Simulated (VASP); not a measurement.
# O2 in VASP: a series of runs, part 2 of 2

VASP 6.6.1. The steps go on from the part before.

### Step 3. Relaxation of the atoms, PBEsol, collinear spin, ferromagnetic start

INCAR

```
  PREC = Accurate
  ENCUT = 520
  EDIFF = 1E-6
  ISMEAR = -1
  SIGMA = 0.05
  LREAL = False
  LASPH = True
  NELM = 150
  ALGO = Normal
  ISIF = 2
  LWAVE = False
  LCHARG = False
  ISPIN = 2
  MAGMOM = 1 1
  LORBIT = 11
  GGA = PS
  IBRION = 2
  NSW = 80
  EDIFFG = -0.02
```

KPOINTS

```
regular mesh
0
Gamma
  1 1 1
```

POSCAR

```
O
1.0
    9.0000000000      0.0000000000      0.0000000000
    0.0000000000      9.5000000000      0.0000000000
    0.0000000000      0.0000000000     10.0000000000
O
2
Direct
    0.5000000000      0.5000000000      0.4385000000
    0.5000000000      0.5000000000      0.5615000000
```

Potentials or basis: VASP PAW PBE potentials, release 64 (O).

The run is started by

```bash
$ cat potpaw_PBE.64/O/POTCAR > POTCAR
$ mpirun -np 1 vasp_gam > vasp.out
```

OUTCAR:

```text
PREC = Accurate
   ENCUT = 520
   EDIFF = 1E-6
   ISMEAR = -1
   LREAL = False
   LASPH = True
   NELM = 150
   ISIF = 2
   ISPIN = 2
   LORBIT = 11
   GGA = PS
   IBRION = 2
   NSW = 80
   EDIFFG = -0.02

 ion  position               nearest neighbor table
   1  0.500  0.500  0.438-   2 1.23
   2  0.500  0.500  0.562-   1 1.23

  LATTYP: Found a simple orthorhombic cell.
 ALAT       =     9.0000000000
 B/A-ratio  =     1.0555555556
 C/A-ratio  =     1.1111111111

  Lattice vectors:

 A1 = (   9.0000000000,   0.0000000000,   0.0000000000)
 A2 = (   0.0000000000,   9.5000000000,   0.0000000000)
 A3 = (   0.0000000000,   0.0000000000,  10.0000000000)

Analysis of symmetry for initial positions (statically):
=====================================================================
 Subroutine PRICEL returns:
 Original cell was already a primitive cell.

 Routine SETGRP: Setting up the symmetry group for a
 simple orthorhombic supercell.

 Subroutine GETGRP returns: Found  8 space group operations
 (whereof  8 operations were pure point group operations)
 out of a pool of  8 trial point group operations.

The static configuration has the point symmetry D_2h.

Analysis of symmetry for dynamics (positions and initial velocities):
=====================================================================
 Subroutine PRICEL returns:
 Original cell was already a primitive cell.

 Routine SETGRP: Setting up the symmetry group for a
 simple orthorhombic supercell.

 Subroutine GETGRP returns: Found  8 space group operations
 (whereof  8 operations were pure point group operations)
 out of a pool of  8 trial point group operations.

The dynamic configuration has the point symmetry D_2h.

Analysis of structural, dynamic, and magnetic symmetry:
=====================================================================
 Subroutine PRICEL returns:
 Original cell was already a primitive cell.

 Routine SETGRP: Setting up the symmetry group for a
 simple orthorhombic supercell.

 Subroutine GETGRP returns: Found  8 space group operations
 (whereof  8 operations were pure point group operations)
 out of a pool of  8 trial point group operations.

The overall configuration has the point symmetry D_2h.

 Subroutine INISYM returns: Found  8 space group operations
 (whereof  8 operations are pure point group operations),
 and found     1 'primitive' translations

----------------------------------------------------------------------------------------

                                     Primitive cell

  volume of cell :     855.0000

  direct lattice vectors                    reciprocal lattice vectors
     9.000000000  0.000000000  0.000000000     0.111111111  0.000000000  0.000000000
     0.000000000  9.500000000  0.000000000     0.000000000  0.105263158  0.000000000
     0.000000000  0.000000000 10.000000000     0.000000000  0.000000000  0.100000000

  length of vectors
     9.000000000  9.500000000 10.000000000     0.111111111  0.105263158  0.100000000

  position of ions in fractional coordinates (direct lattice)
     0.500000000  0.500000000  0.438500000
     0.500000000  0.500000000  0.561500000

  ion indices of the primitive-cell ions
   primitive index   ion index
[... 39 lines left out ...]
   NGXF,Y,Z  is equivalent  to a cutoff of  25.86, 25.20, 26.60 a.u.
 SYSTEM =  unknown system
   PREC   = accura    normal or accurate (medium, high low for compatibility)
   ISTART =      0    job   : 0-new  1-cont  2-samecut
   ICHARG =      2    charge: 1-file 2-atom 10-const
   ISPIN  =      2    spin polarized calculation?
   LNONCOLLINEAR =      F non collinear calculations
   LSORBIT =      F    spin-orbit coupling
   LASPH  =      T    aspherical Exc in radial PAW
   ENCUT  =  520.0 eV  38.22 Ry    6.18 a.u.  16.73 17.66 18.59*2*pi/ulx,y,z
   NELM   =    150;   NELMIN=  2; NELMDL= -5     # of ELM steps
   EDIFF  = 0.1E-05   stopping-criterion for ELM
   LREAL  =      F    real-space projection
   EDIFFG = -.2E-01   stopping-criterion for IOM
   NSW    =     80    number of steps for IOM
   IBRION =      2    ionic relax: 0-MD 1-quasi-New 2-CG
   NFREE  =      1    steps in history (QN), initial steepest desc. (CG)
   ISIF   =      2    stress and relaxation
   ISYM   =      2    0-nonsym 1-usesym 2-fastsym
   POTIM  = 0.5000    time-step for ionic-motion
   TEBEG  =    0.0;   TEEND  =   0.0 temperature during run
   PSTRESS=    0.0 pullay stress
   NELECT =      12.0000    total number of electrons
   NUPDOWN=      -1.0000    fix difference up-down
   EMIN   =  10.00;   EMAX   =-10.00  energy-range for DOS
   EFERMI =   0.00;   METHOD = LEGACY
   ISMEAR =    -1;   SIGMA  =   0.05  broadening in eV -4-tet -1-fermi 0-gaus
   EFERMI_NEDOS =   21; number of points for ismear=-14 and -15
   IALGO  =     38    algorithm
   IMIX   =      4    mixing-type and parameters
     AMIX     =   0.40;   BMIX     =  1.00
     AMIX_MAG =   1.60;   BMIX_MAG =  1.00
  volume/ion in A,a.u.               =     427.50      2884.91
  Fermi-wavevector in a.u.,A,eV,Ry     =   0.394893  0.746240  2.121703  0.155941
  Thomas-Fermi vector in A             =   1.339966
   LORBIT       =     11    0 simple, 1 ext, 2 COOP (PROOUT), +10 PAW based schemes
   GGA     = PS    functional components
   LHFCALC =     F    Hartree Fock is set to
   AEXX    =    0.0000 exact exchange contribution
   IVDW    =     0    specifies the selected vdW correction
   LEPSILON=     F    determine dielectric tensor
   LRPA    =     F    only Hartree local field effects (RPA)
 conjugate gradient relaxation of ions
 spin polarized calculation
  energy-cutoff  :      520.00
  volume of cell :      855.00
 maximum number of plane-waves:     11510
 NGX is ok and might be reduce to    70

--------------------------------------- Ionic step        1  -------------------------------------------

 number of electron      12.0000001 magnetization       2.0000001

 Free energy of the ion-electron system (eV)
  ---------------------------------------------------
  ext. energy  EPLUGINS =         0.00000000
  ---------------------------------------------------
  free energy    TOTEN  =       -10.27744387 eV

  energy without entropy =      -10.27744387  energy(sigma->0) =      -10.27744387

------------------------ aborting loop because EDIFF is reached ----------------------------------------

  FORCE on cell =-STRESS in cart. coord.  units (eV):
  Direction    XX          YY          ZZ          XY          YZ          ZX
  --------------------------------------------------------------------------------------
  -------------------------------------------------------------------------------------
  Total       -0.0707043     -0.0704893     -0.3335331      0.0000000      0.0000000      0.0000000
  in kB       -0.1324921     -0.1320894     -0.6250048      0.0000000      0.0000000      0.0000000
  external PRESSURE =      -0.2965288 kB  Pullay stress =       0.0000000 kB
[... 59 lines left out ...]
--------------------------------------- Ionic step        3  -------------------------------------------

 number of electron      12.0000002 magnetization       2.0000001

 Free energy of the ion-electron system (eV)
  ---------------------------------------------------
  ext. energy  EPLUGINS =         0.00000000
  ---------------------------------------------------
  free energy    TOTEN  =       -10.27773975 eV

  energy without entropy =      -10.27773975  energy(sigma->0) =      -10.27773975

 E-fermi :  -5.6315     XC(G=0):  -0.6433

 val. band max:       -6.7594973576   @ k =   0.0000   0.0000   0.0000
 cond. band min:      -4.4982602425   @ k =   0.0000   0.0000   0.0000
 fundamental gap:      2.2612371151
 Fermi energy:        -5.6315053986

 spin component 1

 k-point     1 :       0.0000    0.0000    0.0000
  band No.  band energies     occupation
      1     -32.4959      1.00000
      2     -20.3497      1.00000
      3     -13.3220      1.00000
      4     -13.2224      1.00000
      5     -13.2224      1.00000
      6      -6.7595      1.00000
      7      -6.7595      1.00000
      8      -0.2767      0.00000
      9       0.9031      0.00000
     10       1.2504      0.00000
     11       1.2835      0.00000
 Fermi energy:        -5.6315053986

 spin component 2

 k-point     1 :       0.0000    0.0000    0.0000
  band No.  band energies     occupation
      1     -31.2369      1.00000
      2     -18.5670      1.00000
      3     -12.3015      1.00000
      4     -11.3842      1.00000
      5     -11.3842      1.00000
      6      -4.4983      0.00000
      7      -4.4982      0.00000
      8      -0.1761      0.00000
      9       1.1366      0.00000
     10       1.3014      0.00000
     11       1.4056      0.00000
[... 27 lines left out ...]
  FREE ENERGIE OF THE ION-ELECTRON SYSTEM (eV)
  ---------------------------------------------------
  free  energy   TOTEN  =       -10.2777397502 eV

  energy  without entropy=      -10.2777397495  energy(sigma->0) =      -10.27773975

 reached required accuracy - stopping structural energy minimisation

 total charge

# of ion       s       p       d       tot
------------------------------------------
    1        1.609   3.281   0.000   4.890
    2        1.609   3.281   0.000   4.890
--------------------------------------------------
tot          3.217   6.563   0.000   9.780

 magnetization (x)

# of ion       s       p       d       tot
------------------------------------------
    1        0.009   0.800   0.000   0.809
    2        0.009   0.800   0.000   0.809
--------------------------------------------------
tot          0.018   1.600   0.000   1.618
```

OSZICAR:

```text
N       E                     dE             d eps       ncg     rms          rms(c)
DAV:   1     0.140469671967E+03    0.14047E+03   -0.28518E+03    52   0.593E+02
DAV:   2     0.396217441840E+02   -0.10085E+03   -0.93521E+02    74   0.104E+02
[... 45 lines left out ...]
DAV:   8    -0.102777172029E+02   -0.56966E-05   -0.17844E-07    47   0.319E-03    0.711E-04
DAV:   9    -0.102777266166E+02   -0.94137E-05   -0.48172E-07    47   0.382E-03    0.362E-04
DAV:  10    -0.102777314815E+02   -0.48649E-05   -0.10250E-07    44   0.206E-03    0.285E-04
DAV:  11    -0.102777368335E+02   -0.53520E-05   -0.20533E-07    47   0.247E-03    0.124E-04
DAV:  12    -0.102777389771E+02   -0.21436E-05   -0.34630E-08    50   0.108E-03    0.845E-05
DAV:  13    -0.102777397502E+02   -0.77309E-06   -0.70279E-09    47   0.552E-04
   3 F= -.10277740E+02 E0= -.10277740E+02  d E =-.295881E-03  mag=     2.0000
```

CONTCAR:

```text
O
   1.00000000000000
     9.0000000000000000    0.0000000000000000    0.0000000000000000
     0.0000000000000000    9.5000000000000000    0.0000000000000000
     0.0000000000000000    0.0000000000000000   10.0000000000000000
  O
     2
Direct
     0.5000000000000000    0.5000000000000000    0.4386408782377547
     0.5000000000000000    0.5000000000000000    0.5613591217622453

  0.00000000E+00  0.00000000E+00  0.00000000E+00
  0.00000000E+00  0.00000000E+00  0.00000000E+00
```

Wall time 1.8 min (1 thread of AMD EPYC 9R45 (Zen 5), shared host); peak memory 1 GiB.

What came out:

* Free energy: -10.2777 eV
* Energy gained by relaxing: 0.1 meV/atom
* Ionic steps: 3
* Gap between the frontier levels: 2.26 eV
* Net moment: 2.00 μB per cell
* Site moments: O +0.81 μB
* Valence electrons inside the program's atomic spheres: O 4.89

The path:
```tsv
step	energy change (eV)	largest force (eV/Å)	pressure (GPa)
1	0.0000	0.2102	-0.03
2	0.0117	1.4065	0.09
3	-0.0003	0.0001	-0.01
```

Final structure:
```cif
data_structure
_symmetry_space_group_name_H-M 'P 1'
_symmetry_Int_Tables_number 1
_cell_length_a 9.0000
_cell_length_b 9.5000
_cell_length_c 10.0000
_cell_angle_alpha 90.000
_cell_angle_beta 90.000
_cell_angle_gamma 90.000
_cell_volume 855.00
loop_
_atom_site_label
_atom_site_type_symbol
_atom_site_fract_x
_atom_site_fract_y
_atom_site_fract_z
_atom_site_occupancy
O1 O 0.50000 0.50000 0.43864 1
O2 O 0.50000 0.50000 0.56136 1
```

Caveat: the standard files for N, O and F lose accuracy on very short bonds; the PAW data sets were made with another functional, which shifts forces and pressure a little.
